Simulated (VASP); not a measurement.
# EuO (rocksalt type) (Fm-3m) in VASP: single point with PBE

Aim: the single point of EuO (rocksalt type) with PBE.

All numbers are computed with VASP 6.6.1; they aren't measurements. Logs are shortened: lines on timing, memory, paths and dates and some standing lists are left out, and cuts for length are marked.

**1. The cell of the first run**

It takes space group Fm-3m (No. 225, cubic). The conventional cell has a = 5.144 Å, b = 5.144 Å, c = 5.144 Å, α = 90.00°, β = 90.00°, γ = 90.00°. Eu (site symmetry m-3m) has 6 O at 2.57 Å within 3.4 Å. Within 3.4 Å of O (site symmetry m-3m) lie 6 Eu at 2.57 Å.

**2. Single point, PBE, collinear spin, ferromagnetic start (17.01 Å³/atom)**

File INCAR:

```
ALGO = Normal
EDIFF = 1E-6
ENCUT = 600
GGA = PE
GGA_COMPAT = F
ISIF = 2
ISMEAR = -1
ISPIN = 2
LASPH = T
LCHARG = F
LMAXMIX = 6
LORBIT = 11
LREAL = F
LWAVE = F
MAGMOM = 7 0
NBANDS = 22
NELM = 200
PREC = Accurate
SIGMA = 0.05
```

File KPOINTS:

```
k-points
0
Gamma
  14 14 14
```

File POSCAR:

```
EuO
1.0
    0.0000000000      2.5718718487      2.5718718487
    2.5718718487      0.0000000000      2.5718718487
    2.5718718487      2.5718718487      0.0000000000
Eu O
1 1
Direct
    0.0000000000      0.0000000000      0.0000000000
    0.5000000000      0.5000000000      0.5000000000
```

Potentials or basis: VASP PAW PBE potentials, release 64 (Eu, O).

The run is started by

```sh
cat potpaw_PBE.64/Eu/POTCAR potpaw_PBE.64/O/POTCAR > POTCAR
mpirun -np 1 vasp_std > vasp.out
```

OUTCAR:

```text
EDIFF = 1E-6
   ENCUT = 600
   GGA = PE
   ISIF = 2
   ISMEAR = -1
   ISPIN = 2
   LASPH = T
   LORBIT = 11
   LREAL = F
   NELM = 200
   PREC = Accurate

 ion  position               nearest neighbor table
   1  0.000  0.000  0.000-   2 2.57   2 2.57   2 2.57   2 2.57   2 2.57   2 2.57
   2  0.500  0.500  0.500-   1 2.57   1 2.57   1 2.57   1 2.57   1 2.57   1 2.57

  LATTYP: Found a face centered cubic cell.
 ALAT       =     5.1437436974

  Lattice vectors:

 A1 = (   0.0000000000,   2.5718718487,   2.5718718487)
 A2 = (   2.5718718487,   0.0000000000,   2.5718718487)
 A3 = (   2.5718718487,   2.5718718487,   0.0000000000)

Analysis of symmetry for initial positions (statically):
=====================================================================
 Subroutine PRICEL returns:
 Original cell was already a primitive cell.

 Routine SETGRP: Setting up the symmetry group for a
 face centered cubic supercell.

 Subroutine GETGRP returns: Found 48 space group operations
 (whereof 48 operations were pure point group operations)
 out of a pool of 48 trial point group operations.

The static configuration has the point symmetry O_h .

Analysis of symmetry for dynamics (positions and initial velocities):
=====================================================================
 Subroutine PRICEL returns:
 Original cell was already a primitive cell.

 Routine SETGRP: Setting up the symmetry group for a
 face centered cubic supercell.

 Subroutine GETGRP returns: Found 48 space group operations
 (whereof 48 operations were pure point group operations)
 out of a pool of 48 trial point group operations.

The dynamic configuration has the point symmetry O_h .

Analysis of structural, dynamic, and magnetic symmetry:
=====================================================================
 Subroutine PRICEL returns:
 Original cell was already a primitive cell.

 Routine SETGRP: Setting up the symmetry group for a
 face centered cubic supercell.

 Subroutine GETGRP returns: Found 48 space group operations
 (whereof 48 operations were pure point group operations)
 out of a pool of 48 trial point group operations.

The overall configuration has the point symmetry O_h .

 Subroutine INISYM returns: Found 48 space group operations
 (whereof 48 operations are pure point group operations),
 and found     1 'primitive' translations

----------------------------------------------------------------------------------------

                                     Primitive cell

  volume of cell :      34.0234

  direct lattice vectors                    reciprocal lattice vectors
     0.000000000  2.571871849  2.571871849    -0.194410931  0.194410931  0.194410931
     2.571871849  0.000000000  2.571871849     0.194410931 -0.194410931  0.194410931
     2.571871849  2.571871849  0.000000000     0.194410931  0.194410931 -0.194410931

  length of vectors
     3.637176049  3.637176049  3.637176049     0.336729610  0.336729610  0.336729610

  position of ions in fractional coordinates (direct lattice)
     0.000000000  0.000000000  0.000000000
     0.500000000  0.500000000  0.500000000

  ion indices of the primitive-cell ions
   primitive index   ion index
                 1           1
                 2           2

----------------------------------------------------------------------------------------

 KPOINTS: k-points

Automatic generation of k-mesh.
 Grid dimensions read from file:
 generate k-points for:   14   14   14

 Generating k-lattice:

  Cartesian coordinates                     Fractional coordinates (reciprocal lattice)
    -0.013886495  0.013886495  0.013886495     0.071428571  0.000000000  0.000000000
     0.013886495 -0.013886495  0.013886495     0.000000000  0.071428571  0.000000000
     0.013886495  0.013886495 -0.013886495     0.000000000  0.000000000  0.071428571

  Length of vectors
     0.024052115  0.024052115  0.024052115

  Shift w.r.t. Gamma in fractional coordinates (k-lattice)
     0.000000000  0.000000000  0.000000000

 Subroutine IBZKPT returns following result:
 ===========================================

 Found    104 irreducible k-points:

 Following reciprocal coordinates:
            Coordinates               Weight
  0.000000  0.000000  0.000000      1.000000
  0.071429  0.000000  0.000000      8.000000
  0.142857  0.000000  0.000000      8.000000
  0.214286  0.000000  0.000000      8.000000
  0.285714  0.000000  0.000000      8.000000
  0.357143  0.000000  0.000000      8.000000
[... 16 lines left out ...]
  0.214286  0.142857  0.000000     24.000000
  0.285714  0.142857  0.000000     24.000000
 [... further k-points ...]
   k-points           NKPTS =    104   k-points in BZ     NKDIM =    104   number of bands    NBANDS=     22
   number of dos      NEDOS =    301   number of ions     NIONS =      2
   total plane-waves  NPLWV =  27000
   dimension x,y,z NGX =    30 NGY =   30 NGZ =   30
   dimension x,y,z NGXF=    60 NGYF=   60 NGZF=   60
   ions per type =               1   1
   NGX,Y,Z   is equivalent  to a cutoff of  13.71, 13.71, 13.71 a.u.
   NGXF,Y,Z  is equivalent  to a cutoff of  27.42, 27.42, 27.42 a.u.
 SYSTEM =  unknown system
   PREC   = accura    normal or accurate (medium, high low for compatibility)
   ISTART =      0    job   : 0-new  1-cont  2-samecut
   ICHARG =      2    charge: 1-file 2-atom 10-const
   ISPIN  =      2    spin polarized calculation?
   LNONCOLLINEAR =      F non collinear calculations
   LSORBIT =      F    spin-orbit coupling
   LASPH  =      T    aspherical Exc in radial PAW
   ENCUT  =  600.0 eV  44.10 Ry    6.64 a.u.   7.26  7.26  7.26*2*pi/ulx,y,z
   NELM   =    200;   NELMIN=  2; NELMDL= -5     # of ELM steps
   EDIFF  = 0.1E-05   stopping-criterion for ELM
   LREAL  =      F    real-space projection
   EDIFFG = 0.1E-04   stopping-criterion for IOM
   NSW    =      0    number of steps for IOM
   IBRION =     -1    ionic relax: 0-MD 1-quasi-New 2-CG
   NFREE  =      0    steps in history (QN), initial steepest desc. (CG)
   ISIF   =      2    stress and relaxation
   ISYM   =      2    0-nonsym 1-usesym 2-fastsym
   POTIM  = 0.5000    time-step for ionic-motion
   TEBEG  =    0.0;   TEEND  =   0.0 temperature during run
   PSTRESS=    0.0 pullay stress
   NELECT =      23.0000    total number of electrons
   NUPDOWN=      -1.0000    fix difference up-down
   EMIN   =  10.00;   EMAX   =-10.00  energy-range for DOS
   EFERMI =   0.00;   METHOD = LEGACY
   ISMEAR =    -1;   SIGMA  =   0.05  broadening in eV -4-tet -1-fermi 0-gaus
   EFERMI_NEDOS =   21; number of points for ismear=-14 and -15
   IALGO  =     38    algorithm
   IMIX   =      4    mixing-type and parameters
     AMIX     =   0.40;   BMIX     =  1.00
     AMIX_MAG =   1.60;   BMIX_MAG =  1.00
  volume/ion in A,a.u.               =      17.01       114.80
  Fermi-wavevector in a.u.,A,eV,Ry     =   1.436784  2.715128 28.087159  2.064348
  Thomas-Fermi vector in A             =   2.555934
   LORBIT       =     11    0 simple, 1 ext, 2 COOP (PROOUT), +10 PAW based schemes
   GGA     = PE    functional components
   LHFCALC =     F    Hartree Fock is set to
   AEXX    =    0.0000 exact exchange contribution
   IVDW    =     0    specifies the selected vdW correction
   LEPSILON=     F    determine dielectric tensor
   LRPA    =     F    only Hartree local field effects (RPA)
 spin polarized calculation
  energy-cutoff  :      600.00
  volume of cell :       34.02
 maximum number of plane-waves:      1158
 NGX is ok and might be reduce to    30
   NGX = 15   NGY = 15   NGZ = 15

 number of electron      22.9999999 magnetization       6.9664807

 Free energy of the ion-electron system (eV)
  ---------------------------------------------------
  ext. energy  EPLUGINS =         0.00000000
  ---------------------------------------------------
  free energy    TOTEN  =       -22.02517252 eV

  energy without entropy =      -22.01321831  energy(sigma->0) =      -22.01919542

 E-fermi :   4.7258     XC(G=0): -10.8652

 val. band max:        4.7140523959   @ k =   0.0714   0.0714   0.0000
 cond. band min:       4.7277781688   @ k =  -0.4286   0.5000   0.0714
 fundamental gap:      0.0137257729
 Fermi energy:         4.7258357165

 spin component 1

 k-point     1 :       0.0000    0.0000    0.0000
  band No.  band energies     occupation
      1     -36.8309      1.00000
      2     -15.2298      1.00000
      3     -15.2298      1.00000
      4     -15.2298      1.00000
      5     -14.0336      1.00000
      6       0.8317      1.00000
[... 14 lines left out ...]
     21       8.5507      0.00000
     22      13.7510      0.00000
[... 552 lines left out ...]
  band No.  band energies     occupation
      1     -36.7764      1.00000
      2     -16.2288      1.00000
      3     -15.3524      1.00000
      4     -15.3360      1.00000
      5     -13.1687      1.00000
      6      -0.5331      1.00000
[... 14 lines left out ...]
     21      10.7772      0.00000
     22      17.0728      0.00000

 [... further k-points ...]

 spin component 2

 k-point     1 :       0.0000    0.0000    0.0000
  band No.  band energies     occupation
      1     -33.7779      1.00000
      2     -14.1153      1.00000
      3     -12.9322      1.00000
      4     -12.9322      1.00000
      5     -12.9322      1.00000
      6       0.9015      1.00000
[... 14 lines left out ...]
     21       9.6676      0.00000
     22      15.6824      0.00000
[... 552 lines left out ...]
  band No.  band energies     occupation
      1     -33.7077      1.00000
      2     -15.0328      1.00000
      3     -13.0800      1.00000
      4     -13.0589      1.00000
      5     -12.2256      1.00000
      6      -0.3572      1.00000
[... 14 lines left out ...]
     21      11.8360      0.00000
     22      18.7300      0.00000

 [... further k-points ...]

------------------------ aborting loop because EDIFF is reached ----------------------------------------

  FORCE on cell =-STRESS in cart. coord.  units (eV):
  Direction    XX          YY          ZZ          XY          YZ          ZX
  --------------------------------------------------------------------------------------
  -------------------------------------------------------------------------------------
  Total       -0.9113087     -0.9113087     -0.9113087      0.0000000      0.0000000     -0.0000000
  in kB      -42.9139125    -42.9139125    -42.9139125      0.0000000      0.0000000     -0.0000000
  external PRESSURE =     -42.9139125 kB  Pullay stress =       0.0000000 kB

 VOLUME and BASIS-vectors are now :
 -----------------------------------------------------------------------------
  energy-cutoff  :      600.00
  volume of cell :       34.02
      direct lattice vectors                 reciprocal lattice vectors
     0.000000000  2.571871849  2.571871849    -0.194410931  0.194410931  0.194410931
     2.571871849  0.000000000  2.571871849     0.194410931 -0.194410931  0.194410931
     2.571871849  2.571871849  0.000000000     0.194410931  0.194410931 -0.194410931

 POSITION                                       TOTAL-FORCE (eV/Angst)
 -----------------------------------------------------------------------------------
      0.00000      0.00000      0.00000        -0.000000     -0.000000     -0.000000
      2.57187      2.57187      2.57187         0.000000      0.000000      0.000000
 -----------------------------------------------------------------------------------
    total drift:                                0.000000      0.000000      0.000000

  FREE ENERGIE OF THE ION-ELECTRON SYSTEM (eV)
  ---------------------------------------------------
  free  energy   TOTEN  =       -22.0251725242 eV

  energy  without entropy=      -22.0132183074  energy(sigma->0) =      -22.01919542

 total charge

# of ion       s       p       d       f       tot
--------------------------------------------------
    1        2.031   5.763   0.390   6.615  14.799
    2        1.551   3.393   0.000   0.000   4.944
--------------------------------------------------
tot          3.582   9.156   0.390   6.615  19.743

 magnetization (x)

# of ion       s       p       d       f       tot
--------------------------------------------------
    1       -0.012  -0.106   0.141   6.564   6.587
    2       -0.004  -0.092   0.000   0.000  -0.096
--------------------------------------------------
tot         -0.016  -0.198   0.141   6.564   6.491
```

Wall time 4.2 min (1 thread of Oxide Virtual Turin-like, shared host); peak memory 0.29 GiB.

What came out:

```yaml
Free_energy: -22.0252 eV
Pressure: -4.3 GPa
Band_gap_on_the_k_mesh: zero (filled and empty bands overlap)
Net_moment: 6.97 μB per cell
Site_moments: Eu +6.59; O -0.10 μB
Valence_electrons_inside_the_program's_atomic_spheres: Eu 14.80; O 4.94
```

Levels at points of the mesh, in eV from the Fermi level:
Spin up:
```
           k point  band 11  band 12  band 13  band 14  band 15  band 16  band 17  band 18  band 19  band 20
(0.00, 0.00, 0.00)    -0.28    -0.28    -0.28     0.02     0.02     0.02     1.59     1.59     1.59     3.82
(0.50, 0.00, 0.00)    -0.53    -0.32    -0.32    -0.31    -0.27     2.20     4.31     4.31     4.68     7.57
(0.50, 0.50, 0.00)    -0.43    -0.40    -0.40    -0.33    -0.08    -0.08     3.36     5.68     6.53     6.53
```
Spin down:
```
           k point  band 6  band 7  band 8  band 9  band 10  band 11
(0.00, 0.00, 0.00)   -3.82   -3.82   -3.82    0.63     2.70     2.70
(0.50, 0.00, 0.00)   -5.81   -4.88   -4.88    3.01     3.65     4.11
(0.50, 0.50, 0.00)   -3.87   -3.78   -3.78   -0.26     4.13     4.23
```

Caveat: the cell stands under tension; spin-orbit coupling is left out, which moves the levels of the heavy elements; a cell with one magnetic atom can't hold antiferromagnetic order, which such compounds often take; semilocal functionals describe open f shells poorly, which spoils levels, moments and volumes.
